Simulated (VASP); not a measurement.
A run of VASP 6.6.1:

Contents of INCAR:

```
PREC = Accurate
ENCUT = 500
EDIFF = 1E-7
ISMEAR = -1
SIGMA = 0.02
LREAL = F
LASPH = T
NELM = 120
ALGO = Normal
ISIF = 3
LWAVE = F
LCHARG = F
GGA = CA
IBRION = 2
NSW = 80
EDIFFG = -0.01
GGA_COMPAT = F
NELMIN = 4
```

The input KPOINTS:

```
Automatic mesh
0
Gamma
  4 8 6
```

File POSCAR:

```
GeS
1.0
   10.4810000000      0.0000000000      0.0000000000
    0.0000000000      3.6460000000      0.0000000000
    0.0000000000      0.0000000000      4.2990000000
Ge S
4 4
Direct
    0.1221000000      0.2500000000      0.1277000000
    0.3779000000      0.7500000000      0.6277000000
    0.6221000000      0.2500000000      0.3723000000
    0.8779000000      0.7500000000      0.8723000000
    0.8495000000      0.2500000000      0.5023000000
    0.6505000000      0.7500000000      0.0023000000
    0.3495000000      0.2500000000      0.9977000000
    0.1505000000      0.7500000000      0.4977000000
```

Potentials or basis: VASP PAW LDA potentials, release 64 (Ge_d, S).

Command:

```console
$ cat potpaw_LDA.64/Ge_d/POTCAR potpaw_LDA.64/S/POTCAR > POTCAR
$ mpirun -np 1 vasp_std > vasp.out
```

Hardware: 1 thread of Oxide Virtual Turin-like Processor, on a shared host.

**Question.** Estimate the wall time of this run.

**Answer.** Run time: 72 min on 1 thread of Oxide Virtual Turin-like Processor, on a shared host, peak memory 0.4 GiB. Counts: scf iterations 122, k points 60, ion steps 14.
